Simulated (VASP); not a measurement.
## WS2: single point with PBEsol

The system is WS2, a slab with vacuum.

```
W S
1.0
     3.14588    0.00000    0.00000
    -1.57294    2.72441    0.00000
     0.00000    0.00000   23.56746
W S
2 4
Direct
  0.33333 0.66667 0.63458
  0.66667 0.33333 0.36542
  0.33333 0.66667 0.29895
  0.66667 0.33333 0.57123
  0.33333 0.66667 0.43195
  0.66667 0.33333 0.70105
```

This cell differs from its parent crystal: atom 4 (S) moved +0.075 Å towards its neighbour atom 6 (S) at 3.135 Å.

- Program: VASP 6.6.1
- Task: single point
- Functional: PBEsol
- Potentials or basis: VASP PAW PBE potentials, release 64 (W_sv, S)
- Cutoff: 520 eV
- k mesh: 12 × 12 × 2
- Occupations: gaussian, width 0.05 eV
- Spin: no spin polarisation
- Dipole correction: no
- Further INCAR settings: ALGO = Normal; EDIFF = 1e-06; NBANDS = 35

The largest force is 1.527 eV/Å. The band gap on the k mesh is 1.37 eV (least direct gap 1.72 eV).

Forces in eV/Å, atoms in the order of the input:
```
W    0.000  0.000  1.351
W    0.000  0.000  0.001
S    0.000  0.000 -0.020
S    0.000  0.000 -1.527
S    0.000  0.000  0.024
S    0.000  0.000  0.171
```

Levels at points of the mesh, in eV from the valence-band top:
| k point | band 24 | band 25 | band 26 | band 27 | band 28 | band 29 |
| --- | --- | --- | --- | --- | --- | --- |
| (0.00, 0.00, 0.00) | -1.92 | -0.66 | 0.00 | 2.52 | 2.52 | 2.63 |
| (0.50, 0.00, 0.00) | -1.54 | -1.41 | -1.31 | 2.53 | 2.66 | 2.99 |
| (0.00, 0.00, 0.50) | -1.92 | -0.66 | 0.00 | 2.52 | 2.52 | 2.63 |
| (0.50, 0.00, 0.50) | -1.54 | -1.41 | -1.31 | 2.53 | 2.66 | 2.99 |

Run time: 9.9 min on 1 thread of Intel Xeon 8259CL, on a shared host, peak memory 0.44 GiB.

Caveat: the cell differs from its parent crystal (atom 4 (S) moved +0.075 Å towards its neighbour atom 6 (S) at 3.135 Å); there is no dipole correction, which matters where the two faces differ; the PAW data sets were made with another functional, which shifts forces and pressure a little; spin-orbit coupling is left out, which moves the levels of the heavy elements.
